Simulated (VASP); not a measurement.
# WS2 in VASP: further runs, part 2 of 2

VASP 6.6.1. Earlier steps stand in the parts before.

## 3. Single point, PBE+D3(BJ)

File INCAR:

```
ALGO     = Normal         # electronic algorithm
DIPOL    = 0.5 0.5 0.500
EDIFF    = 1E-6           # SCF threshold, eV
ENCUT    = 520            # plane-wave cutoff, eV
GGA      = PE             # functional
IDIPOL   = 3            
ISIF     = 2              # what is computed and relaxed
ISMEAR   = 0              # smearing method
IVDW     = 12             # dispersion correction
LASPH    = True           # aspherical terms in the spheres
LCHARG   = False          # write CHGCAR
LDIPOL   = True         
LREAL    = Auto         
LWAVE    = False          # write WAVECAR
NBANDS   = 136            # bands
NELM     = 80             # most SCF steps
PREC     = Accurate       # precision mode
SIGMA    = 0.05           # smearing width, eV
```

File KPOINTS:

```
k-points
0
Gamma
  2 2 1
```

File POSCAR:

```
WS2
1.0
    9.4716094134      0.0000000000      0.0000000000
   -4.7358047067      8.2026543667      0.0000000000
    0.0000000000      0.0000000000     19.1452666251
S W
18 9
Direct
    0.4444444444      0.2222222222      0.4178578526
    0.4444444444      0.5555555556      0.4178578526
    0.4444444444      0.8888888889      0.4178578526
    0.7777777778      0.2222222222      0.4178578526
    0.7777777778      0.5555555556      0.4178578526
    0.7777777778      0.8888888889      0.4178578526
    0.1111111111      0.2222222222      0.4178578526
    0.1111111111      0.5555555556      0.4178578526
    0.1111111111      0.8888888889      0.4178578526
    0.4444444444      0.2222222222      0.5826014396
    0.4444444444      0.5555555556      0.5826014396
    0.4444444444      0.8888888889      0.5826014396
    0.7777777778      0.2222222222      0.5826014396
    0.7777777778      0.5555555556      0.5826014396
    0.7777777778      0.8888888889      0.5826014396
    0.1111111111      0.2222222222      0.5826014396
    0.1111111111      0.5555555556      0.5826014396
    0.1111111111      0.8888888889      0.5826014396
    0.2222222222      0.1111111111      0.5002302906
    0.2222222222      0.4444444444      0.5002302906
    0.2222222222      0.7777777778      0.5002302906
    0.5555555556      0.1111111111      0.5002302906
    0.5555555556      0.4444444444      0.5002302906
    0.5555555556      0.7777777778      0.5002302906
    0.8888888889      0.1111111111      0.5002302906
    0.8888888889      0.4444444444      0.5002302906
    0.8888888889      0.7777777778      0.5002302906
```

Potentials or basis: VASP PAW PBE potentials, release 64 (S, W_sv).

Started as:

```bash
$ cat potpaw_PBE.64/S/POTCAR potpaw_PBE.64/W_sv/POTCAR > POTCAR
$ mpirun -np 1 vasp_std > vasp.out
```

OUTCAR:

```text
EDIFF = 1E-6
   ENCUT = 520
   GGA = PE
   ISIF = 2
   ISMEAR = 0
   IVDW = 12
   LASPH = True
   LREAL = Auto
   NELM = 80
   PREC = Accurate
 IVDW          = 12

 ion  position               nearest neighbor table
   1  0.444  0.222  0.418-  23 2.41  19 2.41  22 2.41
   2  0.444  0.556  0.418-  24 2.41  20 2.41  23 2.41
   3  0.444  0.889  0.418-  22 2.41  21 2.41  24 2.41
   4  0.778  0.222  0.418-  26 2.41  22 2.41  25 2.41
   5  0.778  0.556  0.418-  27 2.41  23 2.41  26 2.41
   6  0.778  0.889  0.418-  25 2.41  24 2.41  27 2.41
[... 10 lines left out ...]
  17  0.111  0.556  0.583-  21 2.41  26 2.41  20 2.41
[... 26 lines left out ...]
 A1 = (   9.4716094134,   0.0000000000,   0.0000000000)
 A2 = (  -4.7358047067,   8.2026543667,   0.0000000000)
 A3 = (   0.0000000000,   0.0000000000,  19.1452666251)

Analysis of symmetry for initial positions (statically):
=====================================================================
 Subroutine PRICEL returns following result:

  LATTYP: Found a hexagonal cell.
 ALAT       =     3.1572031375
 C/A-ratio  =     6.0639958189

  Lattice vectors:

 A1 = (   3.1572031375,   0.0000000000,   0.0000000000)
 A2 = (  -1.5786015687,   2.7342181220,   0.0000000000)
 A3 = (   0.0000000000,   0.0000000000,  19.1452666251)

   9 primitive cells build up your supercell.

 Routine SETGRP: Setting up the symmetry group for a
 hexagonal supercell.

 Subroutine GETGRP returns: Found 12 space group operations
 (whereof  6 operations were pure point group operations)
 out of a pool of 24 trial point group operations.

The static configuration has the point symmetry C_3v.
 The point group associated with its full space group is D_3h.

Analysis of symmetry for dynamics (positions and initial velocities):
=====================================================================
 Subroutine PRICEL returns following result:

  LATTYP: Found a hexagonal cell.
 ALAT       =     3.1572031375
 C/A-ratio  =     6.0639958189

  Lattice vectors:

 A1 = (   3.1572031375,   0.0000000000,   0.0000000000)
 A2 = (  -1.5786015687,   2.7342181220,   0.0000000000)
 A3 = (   0.0000000000,   0.0000000000,  19.1452666251)

   9 primitive cells build up your supercell.

 Routine SETGRP: Setting up the symmetry group for a
 hexagonal supercell.

 Subroutine GETGRP returns: Found 12 space group operations
 (whereof  6 operations were pure point group operations)
 out of a pool of 24 trial point group operations.

The dynamic configuration has the point symmetry C_3v.
 The point group associated with its full space group is D_3h.

 Subroutine INISYM returns: Found 12 space group operations
 (whereof  6 operations are pure point group operations),
 and found     9 'primitive' translations

----------------------------------------------------------------------------------------

                                     Primitive cell

  volume of cell :     165.2712

  direct lattice vectors                    reciprocal lattice vectors
     3.157203137  0.000000000  0.000000000     0.316736034  0.182867634  0.000000000
    -1.578601569  2.734218122  0.000000000     0.000000000  0.365735269  0.000000000
     0.000000000  0.000000000 19.145266625     0.000000000  0.000000000  0.052232232

  length of vectors
     3.157203137  3.157203137 19.145266625     0.365735269  0.365735269  0.052232232

[... 45 lines left out ...]
   dimension x,y,z NGXF=   140 NGYF=  140 NGZF=  288
   ions per type =              18   9
   NGX,Y,Z   is equivalent  to a cutoff of  12.29, 12.29, 12.50 a.u.
   NGXF,Y,Z  is equivalent  to a cutoff of  24.57, 24.57, 25.01 a.u.
 SYSTEM =  unknown system
   PREC   = accura    normal or accurate (medium, high low for compatibility)
   ISTART =      0    job   : 0-new  1-cont  2-samecut
   ICHARG =      2    charge: 1-file 2-atom 10-const
   ISPIN  =      1    spin polarized calculation?
   LNONCOLLINEAR =      F non collinear calculations
   LSORBIT =      F    spin-orbit coupling
   LASPH  =      T    aspherical Exc in radial PAW
   ENCUT  =  520.0 eV  38.22 Ry    6.18 a.u.  17.61 17.61 35.60*2*pi/ulx,y,z
   NELM   =     80;   NELMIN=  2; NELMDL= -5     # of ELM steps
   EDIFF  = 0.1E-05   stopping-criterion for ELM
   LREAL  =      T    real-space projection
   EDIFFG = 0.1E-04   stopping-criterion for IOM
   NSW    =      0    number of steps for IOM
[... 5 lines left out ...]
   TEBEG  =    0.0;   TEEND  =   0.0 temperature during run
   PSTRESS=    0.0 pullay stress
   NELECT =     234.0000    total number of electrons
   NUPDOWN=      -1.0000    fix difference up-down
   EMIN   =  10.00;   EMAX   =-10.00  energy-range for DOS
   EFERMI =   0.00;   METHOD = LEGACY
   ISMEAR =     0;   SIGMA  =   0.05  broadening in eV -4-tet -1-fermi 0-gaus
   EFERMI_NEDOS =   21; number of points for ismear=-14 and -15
   IALGO  =     38    algorithm
   IMIX   =      4    mixing-type and parameters
     AMIX     =   0.40;   BMIX     =  1.00
     AMIX_MAG =   1.60;   BMIX_MAG =  1.00
  volume/ion in A,a.u.               =      55.09       371.77
  Fermi-wavevector in a.u.,A,eV,Ry     =   0.883758  1.670061 10.626545  0.781029
  Thomas-Fermi vector in A             =   2.004567
   LORBIT       =      0    0 simple, 1 ext, 2 COOP (PROOUT), +10 PAW based schemes
   GGA     = PE    functional components
   LHFCALC =     F    Hartree Fock is set to
   AEXX    =    0.0000 exact exchange contribution
   IVDW    =    12    specifies the selected vdW correction
   LEPSILON=     F    determine dielectric tensor
   LRPA    =     F    only Hartree local field effects (RPA)
 non-spin polarized calculation
 Gauss-broadening in eV      SIGMA  =   0.05
  energy-cutoff  :      520.00
  volume of cell :     1487.44
 maximum number of plane-waves:     40157
   NGX = 35   NGY = 35   NGZ = 71

 dipolmoment           0.000000      0.000000     -0.000001 electrons x Angstroem

 number of electron     233.9999981 magnetization

 dipolmoment           0.000000      0.000000      0.001516 electrons x Angstroem

 Free energy of the ion-electron system (eV)
  ---------------------------------------------------
  ext. energy  EPLUGINS =         0.00000000
  ---------------------------------------------------
  free energy    TOTEN  =      -212.97018126 eV

  energy without entropy =     -212.97018126  energy(sigma->0) =     -212.97018126

 E-fermi :  -1.3811     XC(G=0):  -4.0614

 val. band max:       -1.6224021415   @ k =   0.0000   0.0000   0.0000
 cond. band min:       0.3102569571   @ k =   0.0000   0.0000   0.0000
 fundamental gap:      1.9326590986
 Fermi energy:        -1.3811214452

 k-point     1 :       0.0000    0.0000    0.0000
  band No.  band energies     occupation
      1     -75.6280      2.00000
      2     -75.6140      2.00000
      3     -75.6140      2.00000
      4     -75.6140      2.00000
      5     -75.6140      2.00000
      6     -75.6140      2.00000
[... 121 lines left out ...]
    128       0.9981      0.00000
    129       0.9981      0.00000

 k-point     2 :       0.5000    0.0000    0.0000
  band No.  band energies     occupation
      1     -75.6233      2.00000
      2     -75.6233      2.00000
      3     -75.6163      2.00000
      4     -75.6163      2.00000
      5     -75.6093      2.00000
      6     -75.6093      2.00000
[... 121 lines left out ...]
    128       1.2121      0.00000
    129       1.2121      0.00000
 [bands above 129 left out]

------------------------ aborting loop because EDIFF is reached ----------------------------------------

 vacuum level on the upper side and lower side of the slab       (xc-potential included)        -0.061        -0.064

 Edisp (eV)   -8.39198

 E8    (eV) :    -3.7708

  FORCE on cell =-STRESS in cart. coord.  units (eV):
  Direction    XX          YY          ZZ          XY          YZ          ZX
  --------------------------------------------------------------------------------------
  -------------------------------------------------------------------------------------
  Total       0.51980     0.51980    -0.20983     0.00000     0.00000     0.00000
  in kB       0.55989     0.55989    -0.22601     0.00000     0.00000     0.00000
  external pressure =        0.30 kB  Pullay stress =        0.00 kB

 VOLUME and BASIS-vectors are now :
 -----------------------------------------------------------------------------
  energy-cutoff  :      520.00
  volume of cell :     1487.44
      direct lattice vectors                 reciprocal lattice vectors
     9.471609413  0.000000000  0.000000000     0.105578678  0.060955878  0.000000000
    -4.735804707  8.202654367  0.000000000     0.000000000  0.121911756  0.000000000
     0.000000000  0.000000000 19.145266625     0.000000000  0.000000000  0.052232232

 POSITION                                       TOTAL-FORCE (eV/Angst)
 -----------------------------------------------------------------------------------
      3.15720      1.82281      8.00000         0.000000      0.000000     -0.003629
      1.57860      4.55703      8.00000         0.000000      0.000000     -0.003629
     -0.00000      7.29125      8.00000         0.000000      0.000000     -0.003629
      6.31441      1.82281      8.00000         0.000000      0.000000     -0.003629
      4.73580      4.55703      8.00000         0.000000      0.000000     -0.003629
      3.15720      7.29125      8.00000         0.000000      0.000000     -0.003629
[... 19 lines left out ...]
      6.31441      3.64562      9.57704        -0.000000     -0.000000     -0.000000
      4.73580      6.37984      9.57704        -0.000000     -0.000000     -0.000000
 -----------------------------------------------------------------------------------
    total drift:                                0.000000     -0.000000      0.224153

  FREE ENERGIE OF THE ION-ELECTRON SYSTEM (eV)
  ---------------------------------------------------
  free  energy   TOTEN  =      -221.3621640110 eV

  energy  without entropy=     -221.3621640110  energy(sigma->0) =     -221.36216401

 vacuum level on the upper side and lower side of the slab         3.977         3.973
```

Wall time 37 min (1 thread of Intel Xeon 8259CL, shared host); peak memory 1.4 GiB.

What came out:

* Free energy: -221.3622 eV
* Largest force: 0.004 eV/Å
* Band gap on the k mesh: 1.93 eV
* Dispersion energy per atom: -0.311 eV

Forces in eV/Å, atoms in the order of the input:
```
S    0.000  0.000 -0.004
S    0.000  0.000 -0.004
S    0.000  0.000 -0.004
S    0.000  0.000 -0.004
S    0.000  0.000 -0.004
S    0.000  0.000 -0.004
S    0.000  0.000 -0.004
S    0.000  0.000 -0.004
S    0.000  0.000 -0.004
S    0.000  0.000  0.004
S    0.000  0.000  0.004
S    0.000  0.000  0.004
S    0.000  0.000  0.004
S    0.000  0.000  0.004
S    0.000  0.000  0.004
S    0.000  0.000  0.004
S    0.000  0.000  0.004
S    0.000  0.000  0.004
W    0.000  0.000  0.000
W    0.000  0.000  0.000
W    0.000  0.000  0.000
W    0.000  0.000  0.000
W    0.000  0.000  0.000
W    0.000  0.000  0.000
W    0.000  0.000  0.000
W    0.000  0.000  0.000
W    0.000  0.000  0.000
```

Caveat: spin-orbit coupling is left out, which moves the levels of the heavy elements.
